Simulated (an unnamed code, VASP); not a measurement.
## Nb in VASP and in the unnamed code

```xyz
2
Lattice="2.9733 0.0000 0.0000 -1.4867 2.5750 0.0000 0.0000 0.0000 4.7573" Properties=species:S:1:pos:R:3 pbc="T T T"
Nb    0.0000    1.7167    1.1893
Nb    1.4867    0.8583    3.5680
```

Alike in both runs: task single point; functional PBE; k mesh 3 × 3 × 2; occupations fermi-dirac, width 0.1 eV; collinear spin; Hubbard terms Nb d U = 2.5 eV.

```csv
,VASP,unnamed code
version,VASP 6.6.1,unnamed-code development build
potentials or method,"VASP PAW PBE potentials, release 64 (Nb_sv), cutoff 500 eV","PAW hard, scalar-relativistic"
```

The unnamed code gave:

| Property | Result |
| --- | --- |
| net moment per atom (μB) | 0.80 |
| size of the moment on the site where the two differ most (μB) | 0.79 |

Q: Estimate VASP's values.

A: net moment per atom (μB): 0.00; size of the moment on the site where the two differ most (μB): 0.00.

The net moments are unlike, so the other rows may belong to different states. Site moments also hang on the region over which each program counts them. The programs project onto different local orbitals, so the same U acts differently, and such runs can settle in different states. The unnamed code's warnings: filled band counts differ across k points, negative dielectric reading, seeded moment not kept.

The k mesh is coarse, so the values compare programs but aren't converged.
